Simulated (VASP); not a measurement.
Si4Br3, 7 atoms in the cell. The structure is hexagonal, space group P6/mmm (No. 191). The conventional cell has a = 5.567 Å, b = 5.567 Å, c = 5.552 Å, α = 90.00°, β = 90.00°, γ = 120.00°. Within 3.7 Å of Si (site symmetry mmm) lie 6 Si at 2.78 Å and 4 Br at 3.21 Å. Within 3.7 Å of Si (site symmetry 6/mmm) lie 2 Br at 2.78 Å and 6 Si at 2.78 Å. Br (site symmetry -6m2) has 12 Si at 3.21 to 4.25 Å and 6 Br at 3.21 Å within 4.3 Å. Br (site symmetry 6/mmm) has 2 Si at 2.78 Å and 6 Br at 3.21 Å within 3.7 Å. The cell was generated, and may not be a known phase.

| Item | Value |
| --- | --- |
| Program | VASP 6.6.1 |
| Task | single point |
| Functional | PBE |
| Potentials or basis | VASP PAW PBE potentials, release 64 (Si, Br) |
| Cutoff | 500 eV |
| k mesh | 4 × 4 × 2 |
| Occupations | gaussian, width 0.2 eV |
| Spin | no spin polarisation |
| Dipole correction | no |
| Further INCAR settings | ALGO = Normal; EDIFF = 1e-06; NBANDS = 28 |

Potentials or basis: VASP PAW PBE potentials, release 64 (Si, Br).

Run with:

```bash
$ cat potpaw_PBE.64/Si/POTCAR potpaw_PBE.64/Br/POTCAR > POTCAR
$ mpirun -np 1 vasp_std > vasp.out
```

Hardware: 1 thread of Intel(R) Xeon(R) Processor (Emerald Rapids), on a shared host.

Q: How long does it take, and how much memory?

A: Run time: 30 s on 1 thread of Intel(R) Xeon(R) Processor (Emerald Rapids), with other jobs on the host, peak memory 0.24 GiB. Counts: scf iterations 13, k points 8.
